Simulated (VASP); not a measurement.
# HfRu3 in VASP: further runs

The runs below take HfRu3 through single point, with PBEsol.

Program: VASP 6.6.1. These are calculated values, not measurements. Logs are shortened: lines on timing, memory, paths and dates and some standing lists are left out, and cuts for length are marked.

**1. The cell of the first run**

It takes space group P4/mmm (No. 123, tetragonal). The conventional cell has a = 3.903 Å, b = 3.903 Å, c = 4.020 Å, α = 90.00°, β = 90.00°, γ = 90.00°. Hf (site symmetry 4/mmm) has 12 Ru at 2.76 to 2.80 Å within 3.6 Å. Within 3.6 Å of Ru (site symmetry mmm) lie 8 Ru at 2.76 to 2.80 Å and 4 Hf at 2.80 Å. Within 3.6 Å of Ru (site symmetry 4/mmm) lie 4 Hf at 2.76 Å and 8 Ru at 2.80 Å.

**2. Single point, PBEsol**

File INCAR:

```
  ALGO = Fast
  EDIFF = 1E-6
  ENCUT = 520
  GGA = PS
  ISIF = 2
  ISMEAR = 0
  LASPH = T
  LCHARG = F
  LREAL = F
  LWAVE = F
  NBANDS = 34
  NELM = 80
  PREC = Accurate
  SIGMA = 0.05
```

File KPOINTS:

```
k-points
0
Gamma
  8 8 8
```

File POSCAR:

```
HfRu3
1.0
    3.9029708763      0.0000000000      0.0000000000
    0.0000000000      3.9029708763      0.0000000000
    0.0000000000      0.0000000000      4.0200600026
Hf Ru
1 3
Direct
    0.0000000000      0.0000000000      0.0000000000
    0.0000000000      0.5000000000      0.5000000000
    0.5000000000      0.5000000000      0.0000000000
    0.5000000000      0.0000000000      0.5000000000
```

Potentials or basis: VASP PAW PBE potentials, release 64 (Hf_pv, Ru_pv).

The run is started by

```console
cat potpaw_PBE.64/Hf_pv/POTCAR potpaw_PBE.64/Ru_pv/POTCAR > POTCAR
mpirun -np 1 vasp_std > vasp.out
```

OUTCAR:

```text
EDIFF = 1E-6
   ENCUT = 520
   GGA = PS
   ISIF = 2
   ISMEAR = 0
   LASPH = T
   LREAL = F
   NELM = 80
   PREC = Accurate

 ion  position               nearest neighbor table
   1  0.000  0.000  0.000-   3 2.76   3 2.76   3 2.76   3 2.76   4 2.80   2 2.80   2 2.80   2 2.80
                             4 2.80   4 2.80   4 2.80   2 2.80
   2  0.000  0.500  0.500-   4 2.76   4 2.76   4 2.76   4 2.76   3 2.80   1 2.80   3 2.80   1 2.80
                             3 2.80   1 2.80   3 2.80   1 2.80
   3  0.500  0.500  0.000-   1 2.76   1 2.76   1 2.76   1 2.76   4 2.80   2 2.80   4 2.80   4 2.80
                             4 2.80   2 2.80   2 2.80   2 2.80
   4  0.500  0.000  0.500-   2 2.76   2 2.76   2 2.76   2 2.76   3 2.80   1 2.80   3 2.80   3 2.80
                             1 2.80   3 2.80   1 2.80   1 2.80

  LATTYP: Found a simple tetragonal cell.
 ALAT       =     3.9029708763
 C/A-ratio  =     1.0300000000

  Lattice vectors:

 A1 = (   3.9029708763,   0.0000000000,   0.0000000000)
 A2 = (   0.0000000000,   3.9029708763,   0.0000000000)
 A3 = (   0.0000000000,   0.0000000000,   4.0200600026)

Analysis of symmetry for initial positions (statically):
=====================================================================
 Subroutine PRICEL returns:
 Original cell was already a primitive cell.

 Routine SETGRP: Setting up the symmetry group for a
 simple tetragonal supercell.

 Subroutine GETGRP returns: Found 16 space group operations
 (whereof 16 operations were pure point group operations)
 out of a pool of 16 trial point group operations.

The static configuration has the point symmetry D_4h.

Analysis of symmetry for dynamics (positions and initial velocities):
=====================================================================
 Subroutine PRICEL returns:
 Original cell was already a primitive cell.

 Routine SETGRP: Setting up the symmetry group for a
 simple tetragonal supercell.

 Subroutine GETGRP returns: Found 16 space group operations
 (whereof 16 operations were pure point group operations)
 out of a pool of 16 trial point group operations.

The dynamic configuration has the point symmetry D_4h.

 Subroutine INISYM returns: Found 16 space group operations
 (whereof 16 operations are pure point group operations),
 and found     1 'primitive' translations

----------------------------------------------------------------------------------------

                                     Primitive cell

  volume of cell :      61.2383

  direct lattice vectors                    reciprocal lattice vectors
     3.902970876  0.000000000  0.000000000     0.256215081  0.000000000  0.000000000
     0.000000000  3.902970876  0.000000000     0.000000000  0.256215081  0.000000000
     0.000000000  0.000000000  4.020060003     0.000000000  0.000000000  0.248752506

  length of vectors
     3.902970876  3.902970876  4.020060003     0.256215081  0.256215081  0.248752506

  position of ions in fractional coordinates (direct lattice)
     0.000000000  0.000000000  0.000000000
     0.000000000  0.500000000  0.500000000
     0.500000000  0.500000000  0.000000000
     0.500000000  0.000000000  0.500000000

  ion indices of the primitive-cell ions
   primitive index   ion index
                 1           1
                 2           2
                 3           3
                 4           4

----------------------------------------------------------------------------------------

 KPOINTS: k-points

Automatic generation of k-mesh.
 Grid dimensions read from file:
 generate k-points for:    8    8    8

 Generating k-lattice:

  Cartesian coordinates                     Fractional coordinates (reciprocal lattice)
     0.032026885  0.000000000  0.000000000     0.125000000  0.000000000  0.000000000
     0.000000000  0.032026885  0.000000000     0.000000000  0.125000000  0.000000000
     0.000000000  0.000000000  0.031094063     0.000000000  0.000000000  0.125000000

  Length of vectors
     0.032026885  0.032026885  0.031094063

  Shift w.r.t. Gamma in fractional coordinates (k-lattice)
     0.000000000  0.000000000  0.000000000

 Subroutine IBZKPT returns following result:
 ===========================================

 Found     75 irreducible k-points:

 Following reciprocal coordinates:
            Coordinates               Weight
  0.000000  0.000000  0.000000      1.000000
  0.125000  0.000000  0.000000      4.000000
  0.250000  0.000000  0.000000      4.000000
  0.375000  0.000000  0.000000      4.000000
  0.500000  0.000000  0.000000      2.000000
  0.125000  0.125000  0.000000      4.000000
[... 16 lines left out ...]
  0.375000  0.125000  0.125000     16.000000
  0.500000  0.125000  0.125000      8.000000
 [... further k-points ...]
   k-points           NKPTS =     75   k-points in BZ     NKDIM =     75   number of bands    NBANDS=     34
   number of dos      NEDOS =    301   number of ions     NIONS =      4
   total plane-waves  NPLWV =  27000
   dimension x,y,z NGX =    30 NGY =   30 NGZ =   30
   dimension x,y,z NGXF=    60 NGYF=   60 NGZF=   60
   ions per type =               1   3
   NGX,Y,Z   is equivalent  to a cutoff of  12.78, 12.78, 12.41 a.u.
   NGXF,Y,Z  is equivalent  to a cutoff of  25.56, 25.56, 24.81 a.u.
 SYSTEM =  unknown system
   PREC   = accura    normal or accurate (medium, high low for compatibility)
   ISTART =      0    job   : 0-new  1-cont  2-samecut
   ICHARG =      2    charge: 1-file 2-atom 10-const
   ISPIN  =      1    spin polarized calculation?
   LNONCOLLINEAR =      F non collinear calculations
   LSORBIT =      F    spin-orbit coupling
   LASPH  =      T    aspherical Exc in radial PAW
   ENCUT  =  520.0 eV  38.22 Ry    6.18 a.u.   7.26  7.26  7.47*2*pi/ulx,y,z
   NELM   =     80;   NELMIN=  2; NELMDL= -5     # of ELM steps
   EDIFF  = 0.1E-05   stopping-criterion for ELM
   LREAL  =      F    real-space projection
   EDIFFG = 0.1E-04   stopping-criterion for IOM
   NSW    =      0    number of steps for IOM
   IBRION =     -1    ionic relax: 0-MD 1-quasi-New 2-CG
   NFREE  =      0    steps in history (QN), initial steepest desc. (CG)
   ISIF   =      2    stress and relaxation
   ISYM   =      2    0-nonsym 1-usesym 2-fastsym
   POTIM  = 0.5000    time-step for ionic-motion
   TEBEG  =    0.0;   TEEND  =   0.0 temperature during run
   PSTRESS=    0.0 pullay stress
   NELECT =      52.0000    total number of electrons
   NUPDOWN=      -1.0000    fix difference up-down
   EMIN   =  10.00;   EMAX   =-10.00  energy-range for DOS
   EFERMI =   0.00;   METHOD = LEGACY
   ISMEAR =     0;   SIGMA  =   0.05  broadening in eV -4-tet -1-fermi 0-gaus
   EFERMI_NEDOS =   21; number of points for ismear=-14 and -15
   IALGO  =     68    algorithm
   IMIX   =      4    mixing-type and parameters
     AMIX     =   0.40;   BMIX     =  1.00
     AMIX_MAG =   1.60;   BMIX_MAG =  1.00
  volume/ion in A,a.u.               =      15.31       103.31
  Fermi-wavevector in a.u.,A,eV,Ry     =   1.550249  2.929546 32.698515  2.403273
  Thomas-Fermi vector in A             =   2.654940
   LORBIT       =      0    0 simple, 1 ext, 2 COOP (PROOUT), +10 PAW based schemes
   GGA     = PS    functional components
   LHFCALC =     F    Hartree Fock is set to
   AEXX    =    0.0000 exact exchange contribution
   IVDW    =     0    specifies the selected vdW correction
   LEPSILON=     F    determine dielectric tensor
   LRPA    =     F    only Hartree local field effects (RPA)
 non-spin polarized calculation
 RMM-DIIS sequential band-by-band and
 Gauss-broadening in eV      SIGMA  =   0.05
  energy-cutoff  :      520.00
  volume of cell :       61.24
 maximum number of plane-waves:      1669
 NGX is ok and might be reduce to    30

 number of electron      51.9999992 magnetization

 Free energy of the ion-electron system (eV)
  ---------------------------------------------------
  ext. energy  EPLUGINS =         0.00000000
  ---------------------------------------------------
  free energy    TOTEN  =       -41.67720812 eV

  energy without entropy =      -41.67005956  energy(sigma->0) =      -41.67363384

 E-fermi :   9.6443     XC(G=0): -13.4577

 val. band max:        9.6408037280   @ k =   0.3750   0.0000   0.1250
 cond. band min:       9.6466189303   @ k =   0.5000   0.1250   0.3750
 fundamental gap:      0.0058152023
 Fermi energy:         9.6442659892

 k-point     1 :       0.0000    0.0000    0.0000
  band No.  band energies     occupation
      1     -32.8290      2.00000
      2     -32.8290      2.00000
      3     -32.7881      2.00000
      4     -32.4632      2.00000
      5     -32.4632      2.00000
      6     -32.4603      2.00000
[... 26 lines left out ...]
     33      14.6385      0.00000
     34      16.1591      0.00000

 k-point     2 :       0.1250    0.0000    0.0000
  band No.  band energies     occupation
      1     -32.8163      2.00000
      2     -32.8111      2.00000
      3     -32.7770      2.00000
      4     -32.4680      2.00000
      5     -32.4648      2.00000
      6     -32.4641      2.00000
[... 26 lines left out ...]
     33      14.6874      0.00000
     34      16.1976      0.00000

 k-point     3 :       0.2500    0.0000    0.0000
  band No.  band energies     occupation
      1     -32.7817      2.00000
      2     -32.7601      2.00000
      3     -32.7469      2.00000
      4     -32.4851      2.00000
      5     -32.4770      2.00000
      6     -32.4692      2.00000
[... 26 lines left out ...]
     33      14.2355      0.00000
     34      16.0209      0.00000
[... 704 lines left out ...]
 k-point    23 :       0.3750    0.1250    0.1250
  band No.  band energies     occupation
      1     -32.7932      2.00000
      2     -32.6776      2.00000
      3     -32.6375      2.00000
      4     -32.5748      2.00000
      5     -32.5474      2.00000
      6     -32.4530      2.00000
[... 26 lines left out ...]
     33      13.9391      0.00000
     34      14.9280      0.00000

 k-point    24 :       0.5000    0.1250    0.1250
  band No.  band energies     occupation
      1     -32.7716      2.00000
      2     -32.6483      2.00000
      3     -32.6325      2.00000
      4     -32.5795      2.00000
      5     -32.5791      2.00000
      6     -32.4537      2.00000
[... 26 lines left out ...]
     33      13.4721      0.00000
     34      14.8498      0.00000

 [... further k-points ...]
[... 5 lines left out ...]
  --------------------------------------------------------------------------------------
  -------------------------------------------------------------------------------------
  Total       -2.6652966     -2.6652966     -3.6915907      0.0000000     -0.0000000      0.0000000
  in kB      -69.7321357    -69.7321357    -96.5830630      0.0000000     -0.0000000      0.0000000
  external PRESSURE =     -78.6824448 kB  Pullay stress =       0.0000000 kB

 VOLUME and BASIS-vectors are now :
 -----------------------------------------------------------------------------
  energy-cutoff  :      520.00
  volume of cell :       61.24
      direct lattice vectors                 reciprocal lattice vectors
     3.902970876  0.000000000  0.000000000     0.256215081  0.000000000  0.000000000
     0.000000000  3.902970876  0.000000000     0.000000000  0.256215081  0.000000000
     0.000000000  0.000000000  4.020060003     0.000000000  0.000000000  0.248752506

 POSITION                                       TOTAL-FORCE (eV/Angst)
 -----------------------------------------------------------------------------------
      0.00000      0.00000      0.00000         0.000000      0.000000      0.000000
      0.00000      1.95149      2.01003         0.000000      0.000000      0.000000
      1.95149      1.95149      0.00000         0.000000      0.000000      0.000000
      1.95149      0.00000      2.01003         0.000000      0.000000      0.000000
 -----------------------------------------------------------------------------------
    total drift:                                0.000000      0.000000     -0.000000

  FREE ENERGIE OF THE ION-ELECTRON SYSTEM (eV)
  ---------------------------------------------------
  free  energy   TOTEN  =       -41.6772081191 eV

  energy  without entropy=      -41.6700595580  energy(sigma->0) =      -41.67363384
```

Run time: 2 min. Hardware: 1 thread of Intel Xeon Platinum 8488C (Sapphire Rapids), shared host; peak memory 0.25 GiB.

What came out:

* Free energy: -41.6772 eV
* Pressure: -7.9 GPa
* Band gap on the k mesh: zero (bands 26 and 27 overlap by 3.00 eV)

Caveat: the cell stands under tension; the PAW data sets were made with another functional, which shifts forces and pressure a little; spin-orbit coupling is left out, which moves the levels of the heavy elements.

[end of part 1 of 2]
